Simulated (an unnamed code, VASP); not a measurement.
# MgGe2: VASP beside the unnamed code

```
Mg Ge
1.0
     5.92007   -1.93761   -0.18987
     5.92007    1.93761   -0.18987
    -3.65620    0.00000    5.66961
Mg Ge
2 4
Direct
  0.25000 0.25000 0.74998
  0.75000 0.75000 0.25002
  0.06058 0.06058 0.89436
  0.93942 0.93942 0.10564
  0.43943 0.43943 0.60566
  0.56057 0.56057 0.39434
```

Alike in both runs: functional PBE; k mesh 10 × 10 × 8; occupations gaussian, width 0.1 eV; no spin polarisation.

The unnamed code relaxed the structure, and its values are those at the end. VASP's run is a single point on that final structure, the one shown.

|  | VASP | unnamed code |
| --- | --- | --- |
| version | VASP 6.6.1 | unnamed code |
| potentials or method | VASP PAW PBE potentials, release 64 (Mg, Ge_d) | scalar-relativistic, plane waves, PAW |
| plane-wave cutoff (eV) | 520 | 420 |
| valence electrons in the cell | 60 | 76 |

```tsv
	VASP	unnamed code	unnamed code less VASP
gap on the k mesh at the Fermi level (eV)	none	none	-
pressure (GPa)	0.1	0.0	-0.10
rms of the force components (eV/Å)	0.007	0.002	-0.0048
```

A gap of «none» marks a metal or a gap that the smearing closes. VASP's potentials hold 60 valence electrons a cell and the unnamed code's 76, so a difference there can come from the potentials and not from the codes.

Time and hardware:

- unnamed code: 154 s of wall time on 1 thread of an Intel Xeon 6975P-C (Granite Rapids), started by `dft run input.yaml --threads 1 --pin off --max-ram 2560MiB --backend cpu --events-out ev --progress --plain --runs-dir out`.

Each time is that of a single run on a host shared with other jobs, which can slow it. The unnamed code's time covers its whole relaxation, of 3 steps. The unnamed code was a development build. These times show the scale of the cost.
